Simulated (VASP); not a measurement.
# V (Im-3m) in VASP: relaxation of cell and atoms with PBEsol

Aim: the relaxation of cell and atoms of V with PBEsol.

Program: VASP 6.6.1. These are calculated values, not measurements. Logs are shortened: lines on timing, memory, paths and dates and some standing lists are left out, and cuts for length are marked.

## (1) The cell of the first run

The structure is cubic, space group Im-3m (No. 229). Conventional cell: a = 2.950 Å, b = 2.950 Å, c = 2.950 Å, α = 90.00°, β = 90.00°, γ = 90.00°. V (site symmetry m-3m) has 14 V at 2.55 to 2.95 Å within 3.4 Å.

## (2) Relaxation of cell and atoms, PBEsol

INCAR

```
SYSTEM = V
PREC = Accurate
ENCUT = 500
EDIFF = 1E-7
ISMEAR = 0
SIGMA = 0.1
LREAL = .False.
LASPH = .True.
NELM = 120
ALGO = Normal
ISIF = 3
LWAVE = .False.
LCHARG = .False.
GGA = PS
IBRION = 2
NSW = 100
EDIFFG = -0.002
GGA_COMPAT = .False.
NELMIN = 4
```

KPOINTS

```
Automatic mesh
0
Gamma
  20 20 20
  0 0 0
```

POSCAR

```
V
1.0
   -1.4750000000      1.4750000000      1.4750000000
    1.4750000000     -1.4750000000      1.4750000000
    1.4750000000      1.4750000000     -1.4750000000
V
1
Direct
    0.0000000000      0.0000000000      0.0000000000
```

Potentials or basis: VASP PAW PBE potentials, release 64 (V_sv).

On the command line:

```bash
> cat potpaw_PBE.64/V_sv/POTCAR > POTCAR
> mpirun -np 1 vasp_std > vasp.out
```

OUTCAR:

```text
SYSTEM = V
   PREC = Accurate
   ENCUT = 500
   EDIFF = 1E-7
   ISMEAR = 0
   LREAL = .False.
   LASPH = .True.
   NELM = 120
   ISIF = 3
   GGA = PS
   IBRION = 2
   NSW = 100
   EDIFFG = -0.002
   NELMIN = 4

 ion  position               nearest neighbor table
   1  0.000  0.000  0.000-

  LATTYP: Found a body centered cubic cell.
 ALAT       =     2.9500000000

  Lattice vectors:

 A1 = (  -1.4750000000,   1.4750000000,   1.4750000000)
 A2 = (   1.4750000000,  -1.4750000000,   1.4750000000)
 A3 = (   1.4750000000,   1.4750000000,  -1.4750000000)

Analysis of symmetry for initial positions (statically):
=====================================================================
 Subroutine PRICEL returns:
 Original cell was already a primitive cell.

 Routine SETGRP: Setting up the symmetry group for a
 body centered cubic supercell.

 Subroutine GETGRP returns: Found 48 space group operations
 (whereof 48 operations were pure point group operations)
 out of a pool of 48 trial point group operations.

The static configuration has the point symmetry O_h .

Analysis of symmetry for dynamics (positions and initial velocities):
=====================================================================
 Subroutine PRICEL returns:
 Original cell was already a primitive cell.

 Routine SETGRP: Setting up the symmetry group for a
 body centered cubic supercell.

 Subroutine GETGRP returns: Found 48 space group operations
 (whereof 48 operations were pure point group operations)
 out of a pool of 48 trial point group operations.

The dynamic configuration has the point symmetry O_h .

 Subroutine INISYM returns: Found 48 space group operations
 (whereof 48 operations are pure point group operations),
 and found     1 'primitive' translations

----------------------------------------------------------------------------------------

                                     Primitive cell

  volume of cell :      12.8362

  direct lattice vectors                    reciprocal lattice vectors
    -1.475000000  1.475000000  1.475000000     0.000000000  0.338983051  0.338983051
     1.475000000 -1.475000000  1.475000000     0.338983051  0.000000000  0.338983051
     1.475000000  1.475000000 -1.475000000     0.338983051  0.338983051  0.000000000

  length of vectors
     2.554774941  2.554774941  2.554774941     0.479394428  0.479394428  0.479394428

[... 85 lines left out ...]
   ISYM   =      2    0-nonsym 1-usesym 2-fastsym
   POTIM  = 0.5000    time-step for ionic-motion
   TEBEG  =    0.0;   TEEND  =   0.0 temperature during run
   PSTRESS=    0.0 pullay stress
   NELECT =      13.0000    total number of electrons
   NUPDOWN=      -1.0000    fix difference up-down
   EMIN   =  10.00;   EMAX   =-10.00  energy-range for DOS
   EFERMI =   0.00;   METHOD = LEGACY
   ISMEAR =     0;   SIGMA  =   0.10  broadening in eV -4-tet -1-fermi 0-gaus
   EFERMI_NEDOS =   21; number of points for ismear=-14 and -15
   IALGO  =     38    algorithm
   IMIX   =      4    mixing-type and parameters
     AMIX     =   0.40;   BMIX     =  1.00
     AMIX_MAG =   1.60;   BMIX_MAG =  1.00
  volume/ion in A,a.u.               =      12.84        86.62
  Fermi-wavevector in a.u.,A,eV,Ry     =   1.644033  3.106772 36.774443  2.702845
  Thomas-Fermi vector in A             =   2.734067
   LORBIT       =      0    0 simple, 1 ext, 2 COOP (PROOUT), +10 PAW based schemes
   GGA     = PS    functional components
   LHFCALC =     F    Hartree Fock is set to
   AEXX    =    0.0000 exact exchange contribution
   IVDW    =     0    specifies the selected vdW correction
   LEPSILON=     F    determine dielectric tensor
   LRPA    =     F    only Hartree local field effects (RPA)
 conjugate gradient relaxation of ions
 non-spin polarized calculation
 Gauss-broadening in eV      SIGMA  =   0.10
  energy-cutoff  :      500.00
  volume of cell :       12.84
 maximum number of plane-waves:       342
   NGX =  9   NGY =  9   NGZ =  9

--------------------------------------- Ionic step        1  -------------------------------------------

 number of electron      13.0000006 magnetization

 Free energy of the ion-electron system (eV)
  ---------------------------------------------------
  ext. energy  EPLUGINS =         0.00000000
  ---------------------------------------------------
  free energy    TOTEN  =        -9.63823351 eV

  energy without entropy =       -9.62986682  energy(sigma->0) =       -9.63405016

------------------------ aborting loop because EDIFF is reached ----------------------------------------

  FORCE on cell =-STRESS in cart. coord.  units (eV):
  Direction    XX          YY          ZZ          XY          YZ          ZX
  --------------------------------------------------------------------------------------
  -------------------------------------------------------------------------------------
  Total        0.1562076      0.1562076      0.1562076     -0.0000000      0.0000000     -0.0000000
  in kB       19.4973955     19.4973955     19.4973955     -0.0000000      0.0000000     -0.0000000
  external PRESSURE =      19.4973955 kB  Pullay stress =       0.0000000 kB
[... 22 lines left out ...]
--------------------------------------- Ionic step        2  -------------------------------------------

 number of electron      12.9999996 magnetization

 E-fermi :   9.8783     XC(G=0): -13.1999

 val. band max:        9.8718170769   @ k =  -0.2000   0.2500   0.1500
 cond. band min:       9.8816388455   @ k =  -0.4500   0.5000   0.1000
 fundamental gap:      0.0098217686
 Fermi energy:         9.8782948998

 k-point     1 :       0.0000    0.0000    0.0000
  band No.  band energies     occupation
      1     -53.5658      2.00000
      2     -26.9233      2.00000
      3     -26.9233      2.00000
      4     -26.9233      2.00000
      5       3.2311      2.00000
      6      10.2984      0.00000
      7      10.2984      0.00000
      8      10.2984      0.00000
      9      12.3685      0.00000
     10      12.3685      0.00000
[... 333 lines left out ...]
--------------------------------------- Ionic step        3  -------------------------------------------

 number of electron      13.0000002 magnetization

 Free energy of the ion-electron system (eV)
  ---------------------------------------------------
  ext. energy  EPLUGINS =         0.00000000
  ---------------------------------------------------
  free energy    TOTEN  =        -9.63896973 eV

  energy without entropy =       -9.63053385  energy(sigma->0) =       -9.63475179

 E-fermi :  10.0443     XC(G=0): -13.2722

 val. band max:       10.0415667420   @ k =   0.3000   0.0000   0.0000
 cond. band min:      10.0561873204   @ k =  -0.3500   0.4500   0.1500
 fundamental gap:      0.0146205785
 Fermi energy:        10.0442582305

 k-point     1 :       0.0000    0.0000    0.0000
  band No.  band energies     occupation
      1     -53.3855      2.00000
      2     -26.7194      2.00000
      3     -26.7194      2.00000
      4     -26.7194      2.00000
      5       3.3707      2.00000
      6      10.4665      0.00000
      7      10.4665      0.00000
      8      10.4665      0.00000
      9      12.5709      0.00000
     10      12.5709      0.00000
[... 327 lines left out ...]
  FREE ENERGIE OF THE ION-ELECTRON SYSTEM (eV)
  ---------------------------------------------------
  free  energy   TOTEN  =        -9.6389697337 eV

  energy  without entropy=       -9.6305338548  energy(sigma->0) =       -9.63475179

 reached required accuracy - stopping structural energy minimisation
```

OSZICAR:

```text
N       E                     dE             d eps       ncg     rms          rms(c)
DAV:   1     0.814041692615E+02    0.81404E+02   -0.71088E+03  5120   0.139E+03
DAV:   2    -0.969643606339E+01   -0.91101E+02   -0.89239E+02  5256   0.362E+02
DAV:   3    -0.111114637106E+02   -0.14150E+01   -0.13882E+01  5344   0.527E+01
[... 22 lines left out ...]
DAV:   3    -0.963916562684E+01    0.42537E-03   -0.49247E-04  5122   0.328E-01    0.259E-01
DAV:   4    -0.963897027173E+01    0.19536E-03   -0.36383E-04  5126   0.254E-01    0.150E-02
DAV:   5    -0.963897068107E+01   -0.40934E-06   -0.53323E-06  5202   0.339E-02    0.545E-03
DAV:   6    -0.963896963940E+01    0.10417E-05   -0.72204E-07  5124   0.117E-02    0.756E-04
DAV:   7    -0.963896973373E+01   -0.94331E-07   -0.32398E-09  2560   0.795E-04
   3 F= -.96389697E+01 E0= -.96347518E+01  d E =-.736227E-03
```

Wall time 34 s (1 thread of Intel Xeon 8481C, shared host); peak memory 0.16 GiB.

What came out:

```yaml
Free_energy: -9.6390 eV
Relaxed_volume: 12.96 Å³/atom
Relaxed_cell: a = 2.563 Å, b = 2.563 Å, c = 2.563 Å, α = 109.47°, β = 109.47°, γ = 109.47°
Space_group_after_relaxing_to_0.1_Å: Im-3m (No. 229)
Energy_gained_by_relaxing: 0.7 meV/atom
Ionic_steps: 3
Pressure_after_relaxing: 0.0 GPa
Band_gap_on_the_k_mesh: zero (an odd number of electrons rules out a gap without spin polarisation)
```

The path:
```tsv
step	energy change (eV)	largest force (eV/Å)	pressure (GPa)	volume (Å³)
1	0.0000	0.0000	1.95	12.84
2	0.0006	0.0000	-2.56	13.13
3	-0.0007	0.0000	0.00	12.96
```

Final structure:
```
V
1.0
    -1.47969    1.47969    1.47969
     1.47969   -1.47969    1.47969
     1.47969    1.47969   -1.47969
V
1
Direct
  0.00000 0.00000 0.00000
```

Caveat: the PAW data sets were made with another functional, which shifts forces and pressure a little.
